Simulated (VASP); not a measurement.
# V (Im-3m) in VASP: single point with PBE+D3(BJ)

Aim: the single point of V with PBE+D3(BJ).

Program: VASP 6.6.1. These are calculated values, not measurements. Logs are shortened: lines on timing, memory, paths and dates and some standing lists are left out, and cuts for length are marked.

### 1 The cell of the first run

It takes space group Im-3m (No. 229, cubic). The conventional cell has a = 2.951 Å, b = 2.951 Å, c = 2.951 Å, α = 90.00°, β = 90.00°, γ = 90.00°. Within 3.4 Å of V (site symmetry m-3m) lie 14 V at 2.56 to 2.95 Å.

### 2 Single point, PBE+D3(BJ)

INCAR reads:

```
SYSTEM = V
PREC = Accurate
ENCUT = 500
EDIFF = 1E-6
ISMEAR = 0
SIGMA = 0.1
LREAL = .FALSE.
LASPH = .TRUE.
NELM = 120
ALGO = Normal
ISIF = 2
LWAVE = .FALSE.
LCHARG = .FALSE.
GGA = PE
IVDW = 12
NBANDS = 12
GGA_COMPAT = .FALSE.
```

KPOINTS reads:

```
Automatic mesh
0
G
  20 20 20
  0 0 0
```

POSCAR reads:

```
V
1.0
   -1.4756716887      1.4756716887      1.4756716887
    1.4756716887     -1.4756716887      1.4756716887
    1.4756716887      1.4756716887     -1.4756716887
V
1
Direct
    0.0000000000      0.0000000000      0.0000000000
```

Potentials or basis: VASP PAW PBE potentials, release 64 (V_sv).

Run with:

```console
cat potpaw_PBE.64/V_sv/POTCAR > POTCAR
mpirun -np 1 vasp_std > vasp.out
```

OUTCAR:

```text
SYSTEM = V
   PREC = Accurate
   ENCUT = 500
   EDIFF = 1E-6
   ISMEAR = 0
   LREAL = .FALSE.
   LASPH = .TRUE.
   NELM = 120
   ISIF = 2
   GGA = PE
   IVDW = 12
 IVDW          = 12

 ion  position               nearest neighbor table
   1  0.000  0.000  0.000-

  LATTYP: Found a body centered cubic cell.
 ALAT       =     2.9513433774

  Lattice vectors:

 A1 = (  -1.4756716887,   1.4756716887,   1.4756716887)
 A2 = (   1.4756716887,  -1.4756716887,   1.4756716887)
 A3 = (   1.4756716887,   1.4756716887,  -1.4756716887)

Analysis of symmetry for initial positions (statically):
=====================================================================
 Subroutine PRICEL returns:
 Original cell was already a primitive cell.

 Routine SETGRP: Setting up the symmetry group for a
 body centered cubic supercell.

 Subroutine GETGRP returns: Found 48 space group operations
 (whereof 48 operations were pure point group operations)
 out of a pool of 48 trial point group operations.

The static configuration has the point symmetry O_h .

Analysis of symmetry for dynamics (positions and initial velocities):
=====================================================================
 Subroutine PRICEL returns:
 Original cell was already a primitive cell.

 Routine SETGRP: Setting up the symmetry group for a
 body centered cubic supercell.

 Subroutine GETGRP returns: Found 48 space group operations
 (whereof 48 operations were pure point group operations)
 out of a pool of 48 trial point group operations.

The dynamic configuration has the point symmetry O_h .

 Subroutine INISYM returns: Found 48 space group operations
 (whereof 48 operations are pure point group operations),
 and found     1 'primitive' translations

----------------------------------------------------------------------------------------

                                     Primitive cell

  volume of cell :      12.8537

  direct lattice vectors                    reciprocal lattice vectors
    -1.475671689  1.475671689  1.475671689     0.000000000  0.338828754  0.338828754
     1.475671689 -1.475671689  1.475671689     0.338828754  0.000000000  0.338828754
     1.475671689  1.475671689 -1.475671689     0.338828754  0.338828754  0.000000000

  length of vectors
     2.555938340  2.555938340  2.555938340     0.479176220  0.479176220  0.479176220

  position of ions in fractional coordinates (direct lattice)
     0.000000000  0.000000000  0.000000000

  ion indices of the primitive-cell ions
   primitive index   ion index
                 1           1

----------------------------------------------------------------------------------------

 KPOINTS: Automatic mesh

Automatic generation of k-mesh.
 Grid dimensions read from file:
 generate k-points for:   20   20   20

 Generating k-lattice:

  Cartesian coordinates                     Fractional coordinates (reciprocal lattice)
     0.000000000  0.016941438  0.016941438     0.050000000  0.000000000  0.000000000
     0.016941438  0.000000000  0.016941438     0.000000000  0.050000000  0.000000000
     0.016941438  0.016941438  0.000000000     0.000000000  0.000000000  0.050000000

  Length of vectors
     0.023958811  0.023958811  0.023958811

  Shift w.r.t. Gamma in fractional coordinates (k-lattice)
     0.000000000  0.000000000  0.000000000

 Subroutine IBZKPT returns following result:
 ===========================================

 Found    256 irreducible k-points:

 Following reciprocal coordinates:
            Coordinates               Weight
  0.000000  0.000000  0.000000      1.000000
  0.050000  0.000000  0.000000     12.000000
  0.100000  0.000000  0.000000     12.000000
  0.150000  0.000000  0.000000     12.000000
  0.200000  0.000000  0.000000     12.000000
  0.250000  0.000000  0.000000     12.000000
[... 16 lines left out ...]
  0.200000  0.100000  0.000000     48.000000
  0.250000  0.100000  0.000000     48.000000
 [... further k-points ...]
   k-points           NKPTS =    256   k-points in BZ     NKDIM =    256   number of bands    NBANDS=     12
   number of dos      NEDOS =    301   number of ions     NIONS =      1
   total plane-waves  NPLWV =   8000
   dimension x,y,z NGX =    20 NGY =   20 NGZ =   20
   dimension x,y,z NGXF=    40 NGYF=   40 NGZF=   40
   ions per type =               1
   NGX,Y,Z   is equivalent  to a cutoff of  13.01, 13.01, 13.01 a.u.
   NGXF,Y,Z  is equivalent  to a cutoff of  26.02, 26.02, 26.02 a.u.
 SYSTEM =  V
   PREC   = accura    normal or accurate (medium, high low for compatibility)
   ISTART =      0    job   : 0-new  1-cont  2-samecut
   ICHARG =      2    charge: 1-file 2-atom 10-const
   ISPIN  =      1    spin polarized calculation?
   LNONCOLLINEAR =      F non collinear calculations
   LSORBIT =      F    spin-orbit coupling
   LASPH  =      T    aspherical Exc in radial PAW
   ENCUT  =  500.0 eV  36.75 Ry    6.06 a.u.   4.66  4.66  4.66*2*pi/ulx,y,z
   NELM   =    120;   NELMIN=  2; NELMDL= -5     # of ELM steps
   EDIFF  = 0.1E-05   stopping-criterion for ELM
   LREAL  =      F    real-space projection
   EDIFFG = 0.1E-04   stopping-criterion for IOM
   NSW    =      0    number of steps for IOM
   IBRION =     -1    ionic relax: 0-MD 1-quasi-New 2-CG
   NFREE  =      0    steps in history (QN), initial steepest desc. (CG)
   ISIF   =      2    stress and relaxation
   ISYM   =      2    0-nonsym 1-usesym 2-fastsym
   POTIM  = 0.5000    time-step for ionic-motion
   TEBEG  =    0.0;   TEEND  =   0.0 temperature during run
   PSTRESS=    0.0 pullay stress
   NELECT =      13.0000    total number of electrons
   NUPDOWN=      -1.0000    fix difference up-down
   EMIN   =  10.00;   EMAX   =-10.00  energy-range for DOS
   EFERMI =   0.00;   METHOD = LEGACY
   ISMEAR =     0;   SIGMA  =   0.10  broadening in eV -4-tet -1-fermi 0-gaus
   EFERMI_NEDOS =   21; number of points for ismear=-14 and -15
   IALGO  =     38    algorithm
   IMIX   =      4    mixing-type and parameters
     AMIX     =   0.40;   BMIX     =  1.00
     AMIX_MAG =   1.60;   BMIX_MAG =  1.00
  volume/ion in A,a.u.               =      12.85        86.74
  Fermi-wavevector in a.u.,A,eV,Ry     =   1.643285  3.105358 36.740973  2.700385
  Thomas-Fermi vector in A             =   2.733445
   LORBIT       =      0    0 simple, 1 ext, 2 COOP (PROOUT), +10 PAW based schemes
   GGA     = PE    functional components
   LHFCALC =     F    Hartree Fock is set to
   AEXX    =    0.0000 exact exchange contribution
   IVDW    =    12    specifies the selected vdW correction
   LEPSILON=     F    determine dielectric tensor
   LRPA    =     F    only Hartree local field effects (RPA)
 non-spin polarized calculation
 Gauss-broadening in eV      SIGMA  =   0.10
  energy-cutoff  :      500.00
  volume of cell :       12.85
 maximum number of plane-waves:       342
   NGX =  9   NGY =  9   NGZ =  9

 number of electron      13.0000005 magnetization

 Free energy of the ion-electron system (eV)
  ---------------------------------------------------
  ext. energy  EPLUGINS =         0.00000000
  ---------------------------------------------------
  free energy    TOTEN  =        -8.97866129 eV

  energy without entropy =       -8.97024954  energy(sigma->0) =       -8.97445541

 E-fermi :  10.2986     XC(G=0): -13.1608

 val. band max:       10.2846637084   @ k =  -0.2000   0.2500   0.0500
 cond. band min:      10.3001714372   @ k =   0.3000   0.0000   0.0000
 fundamental gap:      0.0155077288
 Fermi energy:        10.2985981102

 k-point     1 :       0.0000    0.0000    0.0000
  band No.  band energies     occupation
      1     -53.3681      2.00000
      2     -26.5873      2.00000
      3     -26.5873      2.00000
      4     -26.5873      2.00000
      5       3.6195      2.00000
      6      10.7206      0.00000
      7      10.7206      0.00000
      8      10.7206      0.00000
      9      12.8508      0.00000
     10      12.8508      0.00000
     11      31.1586      0.00000
     12      31.1586      0.00000

 k-point     2 :       0.0500    0.0000    0.0000
  band No.  band energies     occupation
      1     -53.3624      2.00000
      2     -26.6140      2.00000
      3     -26.5954      2.00000
      4     -26.5875      2.00000
      5       3.7255      2.00000
      6      10.6740      0.00000
      7      10.7113      0.00000
      8      10.7974      0.00000
      9      12.7954      0.00000
     10      12.8537      0.00000
     11      31.0006      0.00000
     12      31.1529      0.00000

 k-point     3 :       0.1000    0.0000    0.0000
  band No.  band energies     occupation
      1     -53.3458      2.00000
      2     -26.6914      2.00000
      3     -26.6187      2.00000
      4     -26.5881      2.00000
      5       4.0358      2.00000
      6      10.5411      0.00060
      7      10.6710      0.00000
      8      11.0242      0.00000
      9      12.6607      0.00000
     10      12.8637      0.00000
     11      30.5133      0.00000
     12      31.0710      0.00000
[... 286 lines left out ...]
 k-point    23 :       0.2000    0.1000    0.0000
  band No.  band energies     occupation
      1     -53.2390      2.00000
      2     -27.1500      2.00000
      3     -26.7541      2.00000
      4     -26.6250      2.00000
      5       6.0873      2.00000
      6       9.8286      2.00000
      7      10.0416      1.99972
      8      12.3466      0.00000
      9      12.7635      0.00000
     10      13.1182      0.00000
     11      27.0770      0.00000
     12      28.6744      0.00000

 k-point    24 :       0.2500    0.1000    0.0000
  band No.  band energies     occupation
      1     -53.2039      2.00000
      2     -27.2899      2.00000
      3     -26.8115      2.00000
      4     -26.6279      2.00000
      5       6.6886      2.00000
      6       9.5869      2.00000
      7      10.0161      1.99994
      8      12.4524      0.00000
      9      13.1644      0.00000
     10      13.4505      0.00000
     11      25.5161      0.00000
     12      27.8873      0.00000

 [... further k-points ...]

------------------------ aborting loop because EDIFF is reached ----------------------------------------

 Edisp (eV)   -0.71302

 E8    (eV) :    -0.3337

  FORCE on cell =-STRESS in cart. coord.  units (eV):
  Direction    XX          YY          ZZ          XY          YZ          ZX
  --------------------------------------------------------------------------------------
  -------------------------------------------------------------------------------------
  Total       0.00921     0.00921     0.00921     0.00000     0.00000     0.00000
  in kB       1.14852     1.14852     1.14852     0.00000     0.00000     0.00000
  external pressure =        1.15 kB  Pullay stress =        0.00 kB

 VOLUME and BASIS-vectors are now :
 -----------------------------------------------------------------------------
  energy-cutoff  :      500.00
  volume of cell :       12.85
      direct lattice vectors                 reciprocal lattice vectors
    -1.475671689  1.475671689  1.475671689     0.000000000  0.338828754  0.338828754
     1.475671689 -1.475671689  1.475671689     0.338828754  0.000000000  0.338828754
     1.475671689  1.475671689 -1.475671689     0.338828754  0.338828754  0.000000000

 POSITION                                       TOTAL-FORCE (eV/Angst)
 -----------------------------------------------------------------------------------
      0.00000      0.00000      0.00000         0.000000      0.000000     -0.000000
 -----------------------------------------------------------------------------------
    total drift:                                0.000000      0.000000      0.000000

  FREE ENERGIE OF THE ION-ELECTRON SYSTEM (eV)
  ---------------------------------------------------
  free  energy   TOTEN  =        -9.6916827763 eV

  energy  without entropy=       -9.6832710292  energy(sigma->0) =       -9.68747690
```

It took 22 s on 1 thread of Intel Xeon (Emerald Rapids), shared host; peak memory 0.16 GiB.

What came out:

```yaml
Free_energy: -9.6917 eV
Pressure: 0.1 GPa
Band_gap_on_the_k_mesh: zero (an odd number of electrons rules out a gap without spin polarisation)
Dispersion_energy_per_atom: -0.713 eV
```
